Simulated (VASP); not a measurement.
# Rh (Fm-3m) in VASP: further runs, part 2 of 2

VASP 6.6.1. The steps go on from the part before.

## (3) Single point, PBE

This run uses another cell than the first one, of 14.07 Å³/atom.

Input file INCAR:

```
SYSTEM = Rh
ALGO = Normal ; EDIFF = 1E-6
ENCUT = 500 ; GGA = PE
GGA_COMPAT = .False. ; ISIF = 2
ISMEAR = -1 ; LASPH = .True.
LCHARG = .False. ; LREAL = .False.
LWAVE = .False. ; NBANDS = 14
NELM = 120 ; PREC = Accurate
SIGMA = 0.1
```

Input file KPOINTS:

```
k-points
0
Gamma
  23 23 23
  0 0 0
```

Input file POSCAR:

```
Rh
1.0
    0.0000000000      1.9160595457      1.9160595457
    1.9160595457      0.0000000000      1.9160595457
    1.9160595457      1.9160595457      0.0000000000
Rh
1
Direct
    0.0000000000      0.0000000000      0.0000000000
```

Potentials or basis: VASP PAW PBE potentials, release 64 (Rh_pv).

Started as:

```
> cat potpaw_PBE.64/Rh_pv/POTCAR > POTCAR
> mpirun -np 1 vasp_std > vasp.out
```

OUTCAR:

```text
SYSTEM = Rh
   EDIFF = 1E-6
   ENCUT = 500
   GGA = PE
   ISIF = 2
   ISMEAR = -1
   LASPH = .True.
   LREAL = .False.
   NELM = 120
   PREC = Accurate

 ion  position               nearest neighbor table
   1  0.000  0.000  0.000-

  LATTYP: Found a face centered cubic cell.
 ALAT       =     3.8321190914

  Lattice vectors:

 A1 = (   0.0000000000,   1.9160595457,   1.9160595457)
 A2 = (   1.9160595457,   0.0000000000,   1.9160595457)
 A3 = (   1.9160595457,   1.9160595457,   0.0000000000)

Analysis of symmetry for initial positions (statically):
=====================================================================
 Subroutine PRICEL returns:
 Original cell was already a primitive cell.

 Routine SETGRP: Setting up the symmetry group for a
 face centered cubic supercell.

 Subroutine GETGRP returns: Found 48 space group operations
 (whereof 48 operations were pure point group operations)
 out of a pool of 48 trial point group operations.

The static configuration has the point symmetry O_h .

Analysis of symmetry for dynamics (positions and initial velocities):
=====================================================================
 Subroutine PRICEL returns:
 Original cell was already a primitive cell.

 Routine SETGRP: Setting up the symmetry group for a
 face centered cubic supercell.

 Subroutine GETGRP returns: Found 48 space group operations
 (whereof 48 operations were pure point group operations)
 out of a pool of 48 trial point group operations.

The dynamic configuration has the point symmetry O_h .

 Subroutine INISYM returns: Found 48 space group operations
 (whereof 48 operations are pure point group operations),
 and found     1 'primitive' translations

----------------------------------------------------------------------------------------

                                     Primitive cell

  volume of cell :      14.0688

  direct lattice vectors                    reciprocal lattice vectors
     0.000000000  1.916059546  1.916059546    -0.260952224  0.260952224  0.260952224
     1.916059546  0.000000000  1.916059546     0.260952224 -0.260952224  0.260952224
[... 108 lines left out ...]
   GGA     = PE    functional components
   LHFCALC =     F    Hartree Fock is set to
   AEXX    =    0.0000 exact exchange contribution
   IVDW    =     0    specifies the selected vdW correction
   LEPSILON=     F    determine dielectric tensor
   LRPA    =     F    only Hartree local field effects (RPA)
 non-spin polarized calculation
  energy-cutoff  :      500.00
  volume of cell :       14.07
 maximum number of plane-waves:       370
   NGX =  9   NGY =  9   NGZ =  9

 number of electron      15.0000003 magnetization

 Free energy of the ion-electron system (eV)
  ---------------------------------------------------
  ext. energy  EPLUGINS =         0.00000000
  ---------------------------------------------------
  free energy    TOTEN  =        -7.28089560 eV

  energy without entropy =       -7.23449226  energy(sigma->0) =       -7.25769393

 E-fermi :  11.4782     XC(G=0): -13.8833

 val. band max:       11.4772768498   @ k =  -0.4783   0.2609   0.1304
 cond. band min:      11.4789771931   @ k =   0.3478   0.3478   0.0000
 fundamental gap:      0.0017003432
 Fermi energy:        11.4782103896

 k-point     1 :       0.0000    0.0000    0.0000
  band No.  band energies     occupation
      1     -34.8500      2.00000
      2     -34.8500      2.00000
      3     -34.8500      2.00000
      4       3.6964      2.00000
      5       8.5191      2.00000
      6       8.5191      2.00000
      7       8.5191      2.00000
      8      10.5297      1.99985
      9      10.5297      1.99985
     10      27.4961      0.00000
     11      32.0920      0.00000
     12      32.8260      0.00000
     13      32.8260      0.00000
     14      32.8260      0.00000
[... 377 lines left out ...]
      1     -35.5211      2.00000
      2     -34.9531      2.00000
      3     -34.9458      2.00000
      4       5.6151      2.00000
      5       8.3980      2.00000
      6       8.4927      2.00000
      7      11.3393      1.60078
      8      12.0115      0.00961
      9      12.9988      0.00000
     10      19.8930      0.00000
     11      27.0842      0.00000
     12      32.0907      0.00000
     13      32.2916      0.00000
     14      32.5262      0.00000

 [... further k-points ...]
[... 5 lines left out ...]
  --------------------------------------------------------------------------------------
  -------------------------------------------------------------------------------------
  Total        0.0053703      0.0053703      0.0053703      0.0000000     -0.0000000      0.0000000
  in kB        0.6115728      0.6115728      0.6115728      0.0000000     -0.0000000      0.0000000
  external PRESSURE =       0.6115728 kB  Pullay stress =       0.0000000 kB

 VOLUME and BASIS-vectors are now :
 -----------------------------------------------------------------------------
  energy-cutoff  :      500.00
  volume of cell :       14.07
      direct lattice vectors                 reciprocal lattice vectors
     0.000000000  1.916059546  1.916059546    -0.260952224  0.260952224  0.260952224
     1.916059546  0.000000000  1.916059546     0.260952224 -0.260952224  0.260952224
     1.916059546  1.916059546  0.000000000     0.260952224  0.260952224 -0.260952224

 POSITION                                       TOTAL-FORCE (eV/Angst)
 -----------------------------------------------------------------------------------
      0.00000      0.00000      0.00000         0.000000      0.000000      0.000000
 -----------------------------------------------------------------------------------
    total drift:                                0.000000      0.000000      0.000000

  FREE ENERGIE OF THE ION-ELECTRON SYSTEM (eV)
  ---------------------------------------------------
  free  energy   TOTEN  =        -7.2808956030 eV

  energy  without entropy=       -7.2344922604  energy(sigma->0) =       -7.25769393
```

OSZICAR:

```text
N       E                     dE             d eps       ncg     rms          rms(c)
DAV:   1     0.115546857544E+03    0.11555E+03   -0.85816E+03 10276   0.111E+03
DAV:   2    -0.629004045352E+01   -0.12184E+03   -0.11651E+03 11152   0.331E+02
DAV:   3    -0.777612501670E+01   -0.14861E+01   -0.14837E+01 12244   0.404E+01
DAV:   4    -0.778175887789E+01   -0.56339E-02   -0.56336E-02 11776   0.255E+00
DAV:   5    -0.778180970882E+01   -0.50831E-04   -0.50830E-04 11992   0.214E-01    0.959E+00
DAV:   6    -0.729844279209E+01    0.48337E+00   -0.82491E-01 10822   0.126E+01    0.330E+00
DAV:   7    -0.728418838768E+01    0.14254E-01   -0.16012E-02 11770   0.147E+00    0.161E+00
DAV:   8    -0.728101964788E+01    0.31687E-02   -0.32652E-03 10906   0.763E-01    0.177E-01
DAV:   9    -0.728089410547E+01    0.12554E-03   -0.10601E-04 10792   0.142E-01    0.113E-02
DAV:  10    -0.728089537437E+01   -0.12689E-05   -0.31814E-06 11836   0.216E-02    0.290E-03
DAV:  11    -0.728089560303E+01   -0.22867E-06   -0.26705E-07  5498   0.718E-03
   1 F= -.72808956E+01 E0= -.72576939E+01  d E =-.464033E-01
```

Run time: 36 s. Hardware: 1 thread of Intel Xeon (Emerald Rapids), shared host; peak memory 0.17 GiB.

Results:

```
Free energy            : -7.2809 eV
Pressure               : 0.1 GPa
Band gap on the k mesh : zero (an odd number of electrons rules out a gap without spin polarisation)
```
